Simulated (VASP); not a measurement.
# MgSe (P6_3mc) in VASP: a series of runs

Runs on MgSe. Level: PBEsol. Tasks: single point.

All numbers are computed with VASP 6.6.1; they aren't measurements. Logs are shortened: lines on timing, memory, paths and dates and some standing lists are left out, and cuts for length are marked.

## Step 1: The cell of the first run

It takes space group P6_3mc (No. 186, hexagonal). The conventional cell has a = 4.135 Å, b = 4.135 Å, c = 6.678 Å, α = 90.00°, β = 90.00°, γ = 120.00°. Mg (site symmetry 3m) has 4 Se at 2.52 to 2.53 Å within 3.3 Å. Se (site symmetry 3m) has 4 Mg at 2.52 to 2.53 Å within 3.3 Å.

## Step 2: Single point, PBEsol (volume scaled by 0.94)

INCAR

```
  PREC = Accurate
  ENCUT = 600
  EDIFF = 1E-6
  ISMEAR = -1
  SIGMA = 0.01
  LREAL = False
  LASPH = True
  NELM = 120
  ALGO = Normal
  ISIF = 2
  LWAVE = False
  LCHARG = False
  GGA = PS
  NBANDS = 16
  GGA_COMPAT = False
```

KPOINTS

```
Automatic mesh
0
Gamma
  7 7 4
```

POSCAR

```
MgSe
1.0
    4.1352906406      0.0000000000      0.0000000000
   -2.0676453203      3.5812667468      0.0000000000
    0.0000000000      0.0000000000      6.6775620933
Mg Se
2 2
Direct
    0.6666666667      0.3333333333      0.4983122400
    0.3333333333      0.6666666667      0.9983122400
    0.6666666667      0.3333333333      0.8766877600
    0.3333333333      0.6666666667      0.3766877600
```

Potentials or basis: VASP PAW PBE potentials, release 64 (Mg, Se).

The run is started by

```bash
$ cat potpaw_PBE.64/Mg/POTCAR potpaw_PBE.64/Se/POTCAR > POTCAR
$ mpirun -np 1 vasp_std > vasp.out
```

OUTCAR:

```text
PREC = Accurate
   ENCUT = 600
   EDIFF = 1E-6
   ISMEAR = -1
   LREAL = False
   LASPH = True
   NELM = 120
   ISIF = 2
   GGA = PS

 ion  position               nearest neighbor table
   1  0.667  0.333  0.498-   4 2.52   4 2.52   4 2.52   3 2.53
   2  0.333  0.667  0.998-   3 2.52   3 2.52   3 2.52   4 2.53
   3  0.667  0.333  0.877-   2 2.52   2 2.52   2 2.52   1 2.53
   4  0.333  0.667  0.377-   1 2.52   1 2.52   1 2.52   2 2.53

  LATTYP: Found a hexagonal cell.
 ALAT       =     4.1352906406
 C/A-ratio  =     1.6147745524

  Lattice vectors:

 A1 = (   4.1352906406,   0.0000000000,   0.0000000000)
 A2 = (  -2.0676453203,   3.5812667468,   0.0000000000)
 A3 = (   0.0000000000,   0.0000000000,   6.6775620933)

Analysis of symmetry for initial positions (statically):
=====================================================================
 Subroutine PRICEL returns:
 Original cell was already a primitive cell.

 Routine SETGRP: Setting up the symmetry group for a
 hexagonal supercell.

 Subroutine GETGRP returns: Found 12 space group operations
 (whereof  6 operations were pure point group operations)
 out of a pool of 24 trial point group operations.

The static configuration has the point symmetry C_3v.
 The point group associated with its full space group is C_6v.

Analysis of symmetry for dynamics (positions and initial velocities):
=====================================================================
 Subroutine PRICEL returns:
 Original cell was already a primitive cell.

 Routine SETGRP: Setting up the symmetry group for a
 hexagonal supercell.

 Subroutine GETGRP returns: Found 12 space group operations
 (whereof  6 operations were pure point group operations)
 out of a pool of 24 trial point group operations.

The dynamic configuration has the point symmetry C_3v.
 The point group associated with its full space group is C_6v.

 Subroutine INISYM returns: Found 12 space group operations
 (whereof  6 operations are pure point group operations),
 and found     1 'primitive' translations

----------------------------------------------------------------------------------------

                                     Primitive cell

  volume of cell :      98.8919

  direct lattice vectors                    reciprocal lattice vectors
     4.135290641  0.000000000  0.000000000     0.241820971  0.139615403  0.000000000
    -2.067645320  3.581266747  0.000000000     0.000000000  0.279230806  0.000000000
     0.000000000  0.000000000  6.677562093     0.000000000  0.000000000  0.149755253

  length of vectors
     4.135290641  4.135290641  6.677562093     0.279230806  0.279230806  0.149755253

  position of ions in fractional coordinates (direct lattice)
     0.666666667  0.333333333  0.498312240
     0.333333333  0.666666667  0.998312240
     0.666666667  0.333333333  0.876687760
     0.333333333  0.666666667  0.376687760

  ion indices of the primitive-cell ions
   primitive index   ion index
                 1           1
                 2           2
                 3           3
                 4           4

----------------------------------------------------------------------------------------

 KPOINTS: Automatic mesh

Automatic generation of k-mesh.
 Grid dimensions read from file:
 generate k-points for:    7    7    4

 Generating k-lattice:

  Cartesian coordinates                     Fractional coordinates (reciprocal lattice)
     0.034545853  0.019945058  0.000000000     0.142857143  0.000000000  0.000000000
     0.000000000  0.039890115  0.000000000     0.000000000  0.142857143  0.000000000
     0.000000000  0.000000000  0.037438813     0.000000000  0.000000000  0.250000000

  Length of vectors
     0.039890115  0.039890115  0.037438813

  Shift w.r.t. Gamma in fractional coordinates (k-lattice)
     0.000000000  0.000000000  0.000000000

 Subroutine IBZKPT returns following result:
 ===========================================

 Found     24 irreducible k-points:

 Following reciprocal coordinates:
            Coordinates               Weight
  0.000000  0.000000  0.000000      1.000000
  0.142857  0.000000  0.000000      6.000000
  0.285714  0.000000  0.000000      6.000000
  0.428571  0.000000  0.000000      6.000000
  0.142857  0.142857  0.000000      6.000000
  0.285714  0.142857  0.000000     12.000000
[... 16 lines left out ...]
  0.428571  0.142857  0.500000      6.000000
  0.285714  0.285714  0.500000      6.000000
   k-points           NKPTS =     24   k-points in BZ     NKDIM =     24   number of bands    NBANDS=     16
   number of dos      NEDOS =    301   number of ions     NIONS =      4
   total plane-waves  NPLWV =  69984
   dimension x,y,z NGX =    36 NGY =   36 NGZ =   54
   dimension x,y,z NGXF=    72 NGYF=   72 NGZF=  108
   ions per type =               2   2
   NGX,Y,Z   is equivalent  to a cutoff of  14.47, 14.47, 13.44 a.u.
   NGXF,Y,Z  is equivalent  to a cutoff of  28.95, 28.95, 26.89 a.u.
[... 35 lines left out ...]
   GGA     = PS    functional components
   LHFCALC =     F    Hartree Fock is set to
   AEXX    =    0.0000 exact exchange contribution
   IVDW    =     0    specifies the selected vdW correction
   LEPSILON=     F    determine dielectric tensor
   LRPA    =     F    only Hartree local field effects (RPA)
 non-spin polarized calculation
  energy-cutoff  :      600.00
  volume of cell :       98.89
 maximum number of plane-waves:      3321
 NGX is ok and might be reduce to    36
   NGX = 17   NGY = 17   NGZ = 27

 number of electron      16.0000001 magnetization

 Free energy of the ion-electron system (eV)
  ---------------------------------------------------
  ext. energy  EPLUGINS =         0.00000000
  ---------------------------------------------------
  free energy    TOTEN  =       -15.98276941 eV

  energy without entropy =      -15.98276941  energy(sigma->0) =      -15.98276941

 E-fermi :   1.2653     XC(G=0):  -8.5800

 val. band max:        1.0178449377   @ k =   0.0000   0.0000   0.0000
 cond. band min:       3.8062641719   @ k =   0.0000   0.0000   0.0000
 fundamental gap:      2.7884192342
 Fermi energy:         1.2653260135

 k-point     1 :       0.0000    0.0000    0.0000
  band No.  band energies     occupation
      1     -10.8874      2.00000
      2     -10.2125      2.00000
      3      -2.5113      2.00000
      4       0.4779      2.00000
      5       0.4779      2.00000
      6       0.9519      2.00000
[... 8 lines left out ...]
     15       8.9505      0.00000
     16       9.7876      0.00000

 k-point     2 :       0.1429    0.0000    0.0000
  band No.  band energies     occupation
      1     -10.7921      2.00000
      2     -10.1639      2.00000
      3      -2.3488      2.00000
      4      -0.2276      2.00000
      5       0.1808      2.00000
      6       0.2900      2.00000
[... 8 lines left out ...]
     15       8.8696      0.00000
     16       9.2319      0.00000

 k-point     3 :       0.2857    0.0000    0.0000
  band No.  band energies     occupation
      1     -10.5492      2.00000
      2     -10.0643      2.00000
      3      -1.9230      2.00000
      4      -1.3631      2.00000
      5      -0.9008      2.00000
      6      -0.0464      2.00000
[... 8 lines left out ...]
     15       9.1982      0.00000
     16      10.0574      0.00000

 k-point     4 :       0.4286    0.0000    0.0000
  band No.  band energies     occupation
      1     -10.2971      2.00000
      2     -10.0197      2.00000
      3      -2.1730      2.00000
      4      -1.6087      2.00000
      5      -1.2099      2.00000
      6      -0.2690      2.00000
[... 8 lines left out ...]
     15       9.6937      0.00000
     16      11.1103      0.00000
[... 324 lines left out ...]
 k-point    22 :       0.2857    0.1429    0.5000
  band No.  band energies     occupation
      1     -10.1960      2.00000
      2     -10.1960      2.00000
      3      -2.0258      2.00000
      4      -2.0258      2.00000
      5      -0.3358      2.00000
      6      -0.3358      2.00000
[... 8 lines left out ...]
     15       9.6009      0.00000
     16       9.6009      0.00000

 k-point    23 :       0.4286    0.1429    0.5000
  band No.  band energies     occupation
      1     -10.1132      2.00000
      2     -10.1132      2.00000
      3      -2.2645      2.00000
      4      -2.2645      2.00000
      5      -0.5048      2.00000
      6      -0.5048      2.00000
[... 8 lines left out ...]
     15      10.7664      0.00000
     16      10.7664      0.00000

 k-point    24 :       0.2857    0.2857    0.5000
  band No.  band energies     occupation
      1     -10.0939      2.00000
      2     -10.0939      2.00000
      3      -2.0790      2.00000
      4      -2.0790      2.00000
      5      -0.9884      2.00000
      6      -0.9884      2.00000
[... 8 lines left out ...]
     15       9.4888      0.00000
     16       9.4888      0.00000

------------------------ aborting loop because EDIFF is reached ----------------------------------------

  FORCE on cell =-STRESS in cart. coord.  units (eV):
  Direction    XX          YY          ZZ          XY          YZ          ZX
  --------------------------------------------------------------------------------------
  -------------------------------------------------------------------------------------
  Total        1.9079136      1.9079136      1.8271418      0.0000000      0.0000000      0.0000000
  in kB       30.9106857     30.9106857     29.6020769      0.0000000      0.0000000      0.0000000
  external PRESSURE =      30.4744827 kB  Pullay stress =       0.0000000 kB

 VOLUME and BASIS-vectors are now :
 -----------------------------------------------------------------------------
  energy-cutoff  :      600.00
  volume of cell :       98.89
      direct lattice vectors                 reciprocal lattice vectors
     4.135290641  0.000000000  0.000000000     0.241820971  0.139615403  0.000000000
    -2.067645320  3.581266747  0.000000000     0.000000000  0.279230806  0.000000000
     0.000000000  0.000000000  6.677562093     0.000000000  0.000000000  0.149755253

 POSITION                                       TOTAL-FORCE (eV/Angst)
 -----------------------------------------------------------------------------------
      2.06765      1.19376      3.32751         0.000000      0.000000     -0.019715
     -0.00000      2.38751      6.66629        -0.000000      0.000000     -0.019715
      2.06765      1.19376      5.85414         0.000000      0.000000      0.019715
     -0.00000      2.38751      2.51536        -0.000000     -0.000000      0.019715
 -----------------------------------------------------------------------------------
    total drift:                               -0.000000      0.000000     -0.000759

  FREE ENERGIE OF THE ION-ELECTRON SYSTEM (eV)
  ---------------------------------------------------
  free  energy   TOTEN  =       -15.9827694054 eV

  energy  without entropy=      -15.9827694054  energy(sigma->0) =      -15.98276941
```

Run time: 33 s. Hardware: 1 thread of Intel Xeon Platinum 8488C (Sapphire Rapids), shared host; peak memory 0.25 GiB.

Results:

* Free energy: -15.9828 eV
* Pressure: 3.0 GPa
* Largest force: 0.020 eV/Å
* Band gap on the k mesh: 2.79 eV, direct

Forces on the atoms (eV/Å):
```
Mg   0.000  0.000 -0.020
Mg   0.000  0.000 -0.020
Se   0.000  0.000  0.020
Se   0.000  0.000  0.020
```

Levels at points of the mesh, in eV from the valence-band top:
```tsv
k point	band 4	band 5	band 6	band 7	band 8	band 9	band 10	band 11	band 12	band 13
(0.00, 0.00, 0.00)	-0.54	-0.54	-0.07	-0.07	0.00	2.79	4.01	6.85	6.85	7.45
(0.00, 0.00, 0.50)	-2.17	-0.31	-0.31	-0.31	-0.31	4.32	4.32	7.03	7.03	7.03
```

Caveat: the PAW data sets were made with another functional, which shifts forces and pressure a little.

## Step 3: Single point, PBEsol (volume scaled by 0.96)

INCAR

```
SYSTEM = MgSe
ALGO = Normal
EDIFF = 1E-6
ENCUT = 600
GGA = PS
GGA_COMPAT = .False.
ISIF = 2
ISMEAR = -1
LASPH = .True.
LCHARG = .False.
LREAL = .False.
LWAVE = .False.
NBANDS = 16
NELM = 120
PREC = Accurate
SIGMA = 0.01
```

KPOINTS

```
k-points
0
Gamma
  7 7 4
  0 0 0
```

POSCAR

```
MgSe
1.0
    4.1644133652      0.0000000000      0.0000000000
   -2.0822066826      3.6064877661      0.0000000000
    0.0000000000      0.0000000000      6.7245887279
Mg Se
2 2
Direct
    0.6666666667      0.3333333333      0.4983122400
    0.3333333333      0.6666666667      0.9983122400
    0.6666666667      0.3333333333      0.8766877600
    0.3333333333      0.6666666667      0.3766877600
```

Potentials or basis: VASP PAW PBE potentials, release 64 (Mg, Se).

The run is started by

```bash
$ cat potpaw_PBE.64/Mg/POTCAR potpaw_PBE.64/Se/POTCAR > POTCAR
$ mpirun -np 1 vasp_std > vasp.out
```

It took 33 s on 1 thread of Intel Xeon Platinum 8488C (Sapphire Rapids), shared host; peak memory 0.26 GiB.

It converged, with:

```yaml
Free_energy: -16.0146 eV
Pressure: 1.8 GPa
Largest_force: 0.017 eV/Å
Band_gap_on_the_k_mesh: 2.70 eV, direct
```

Forces on the atoms (eV/Å):
```
Mg   0.000  0.000 -0.017
Mg   0.000  0.000 -0.017
Se   0.000  0.000  0.017
Se   0.000  0.000  0.017
```

Stress tensor (GPa, compression positive):
```
1.87 0.00 0.00
0.00 1.87 0.00
0.00 0.00 1.76
```

Levels at points of the mesh, in eV from the valence-band top:
| k point | band 6 | band 7 | band 8 | band 9 | band 10 | band 11 |
| --- | --- | --- | --- | --- | --- | --- |
| (0.00, 0.00, 0.00) | -0.06 | -0.06 | 0.00 | 2.70 | 3.95 | 6.81 |
| (0.00, 0.00, 0.50) | -0.31 | -0.31 | -0.31 | 4.24 | 4.24 | 6.99 |

Caveat: the PAW data sets were made with another functional, which shifts forces and pressure a little.

## Step 4: Single point, PBEsol (volume scaled by 0.98)

INCAR

```
SYSTEM = MgSe
PREC     = Accurate       ! precision mode
ENCUT    = 600            ! plane-wave cutoff, eV
EDIFF    = 1E-6           ! SCF threshold, eV
ISMEAR   = -1             ! smearing method
SIGMA    = 0.01           ! smearing width, eV
LREAL    = .False.        ! projectors in reciprocal space
LASPH    = .True.         ! aspherical terms in the spheres
NELM     = 120            ! most SCF steps
ALGO     = Normal         ! electronic algorithm
ISIF     = 2              ! what is computed and relaxed
LWAVE    = .False.        ! write WAVECAR
LCHARG   = .False.        ! write CHGCAR
GGA      = PS             ! functional
NBANDS   = 16             ! bands
GGA_COMPAT= .False.
```

KPOINTS

```
Automatic mesh
0
Gamma
  7 7 4
  0 0 0
```

POSCAR

```
MgSe
1.0
    4.1931343649      0.0000000000      0.0000000000
   -2.0965671825      3.6313608815      0.0000000000
    0.0000000000      0.0000000000      6.7709666674
Mg Se
2 2
Direct
    0.6666666667      0.3333333333      0.4983122400
    0.3333333333      0.6666666667      0.9983122400
    0.6666666667      0.3333333333      0.8766877600
    0.3333333333      0.6666666667      0.3766877600
```

The run is started by

```bash
$ cat potpaw_PBE.64/Mg/POTCAR potpaw_PBE.64/Se/POTCAR > POTCAR
$ mpirun -np 1 vasp_std > vasp.out
```

Run time: 31 s. Hardware: 1 thread of Intel Xeon Platinum 8488C (Sapphire Rapids), shared host; peak memory 0.25 GiB.

Results (log left out):

| Quantity | Value |
| --- | --- |
| Free energy | -16.0313 eV |
| Pressure | 0.7 GPa |
| Largest force | 0.014 eV/Å |
| Band gap on the k mesh | 2.61 eV, direct |

Forces on the atoms (eV/Å):
```
Mg   0.000  0.000 -0.014
Mg   0.000  0.000 -0.014
Se   0.000  0.000  0.014
Se   0.000  0.000  0.014
```

Stress tensor (GPa, compression positive):
```
0.77 0.00 0.00
0.00 0.77 0.00
0.00 0.00 0.68
```

Levels at points of the mesh, in eV from the valence-band top:
| k point | band 4 | band 5 | band 6 | band 7 | band 8 | band 9 | band 10 | band 11 | band 12 | band 13 |
| --- | --- | --- | --- | --- | --- | --- | --- | --- | --- | --- |
| (0.00, 0.00, 0.00) | -0.52 | -0.52 | -0.06 | -0.06 | 0.00 | 2.61 | 3.89 | 6.77 | 6.77 | 7.34 |
| (0.00, 0.00, 0.50) | -2.08 | -0.30 | -0.30 | -0.30 | -0.30 | 4.15 | 4.15 | 6.95 | 6.95 | 6.96 |

Caveat: the PAW data sets were made with another functional, which shifts forces and pressure a little.

## Step 5: Single point, PBEsol (volume scaled by 0.99)

INCAR

```
  ALGO = Normal
  EDIFF = 1E-6
  ENCUT = 600
  GGA = PS
  GGA_COMPAT = F
  ISIF = 2
  ISMEAR = -1
  LASPH = T
  LCHARG = F
  LREAL = F
  LWAVE = F
  NBANDS = 16
  NELM = 120
  PREC = Accurate
  SIGMA = 0.01
```

KPOINTS

```
k-points
0
Gamma
  7 7 4
```

POSCAR

```
MgSe
1.0
    4.2073484884      0.0000000000      0.0000000000
   -2.1036742442      3.6436706736      0.0000000000
    0.0000000000      0.0000000000      6.7939192723
Mg Se
2 2
Direct
    0.6666666667      0.3333333333      0.4983122400
    0.3333333333      0.6666666667      0.9983122400
    0.6666666667      0.3333333333      0.8766877600
    0.3333333333      0.6666666667      0.3766877600
```

The run is started by

```bash
$ cat potpaw_PBE.64/Mg/POTCAR potpaw_PBE.64/Se/POTCAR > POTCAR
$ mpirun -np 1 vasp_std > vasp.out
```

It took 31 s on 1 thread of Intel Xeon Platinum 8488C (Sapphire Rapids), shared host; peak memory 0.25 GiB.

The run converged. Its results:

| Item | Value |
| --- | --- |
| Free energy | -16.0345 eV |
| Pressure | 0.2 GPa |
| Largest force | 0.013 eV/Å |
| Band gap on the k mesh | 2.56 eV, direct |

Forces on the atoms (eV/Å):
```
Mg   0.000  0.000 -0.013
Mg   0.000  0.000 -0.013
Se   0.000  0.000  0.013
Se   0.000  0.000  0.013
```

Stress tensor (GPa, compression positive):
```
0.26 0.00 0.00
0.00 0.26 0.00
0.00 0.00 0.18
```

Levels at points of the mesh, in eV from the valence-band top:
| k point | band 5 | band 6 | band 7 | band 8 | band 9 | band 10 | band 11 | band 12 |
| --- | --- | --- | --- | --- | --- | --- | --- | --- |
| (0.00, 0.00, 0.00) | -0.51 | -0.06 | -0.06 | 0.00 | 2.56 | 3.86 | 6.75 | 6.75 |
| (0.00, 0.00, 0.50) | -0.29 | -0.29 | -0.29 | -0.29 | 4.11 | 4.11 | 6.91 | 6.91 |

Caveat: the PAW data sets were made with another functional, which shifts forces and pressure a little.

## Step 6: Overview

```tsv
cell	gap on the mesh (eV)	pressure (GPa)	largest force (eV/Å)
a = 4.135, b = 4.135, c = 6.678 Å, angles 90.0, 90.0, 120.0°, 4 atoms	2.79	3.0	0.02
a = 4.164, b = 4.164, c = 6.725 Å, angles 90.0, 90.0, 120.0°, 4 atoms	2.70	1.8	0.02
a = 4.193, b = 4.193, c = 6.771 Å, angles 90.0, 90.0, 120.0°, 4 atoms	2.61	0.7	0.01
a = 4.207, b = 4.207, c = 6.794 Å, angles 90.0, 90.0, 120.0°, 4 atoms	2.56	0.2	0.01
```

Alike in all rows: task single point; level PBEsol; potentials or basis VASP PAW PBE potentials, release 64 (Mg, Se); no spin polarisation; k mesh 7 × 7 × 4; cutoff (eV) 600; smearing fermi-dirac 0.01 eV.

Caveats: the PAW data sets were made with another functional, which shifts forces and pressure a little.

Absolute energies hang on the potentials; compare differences alone.
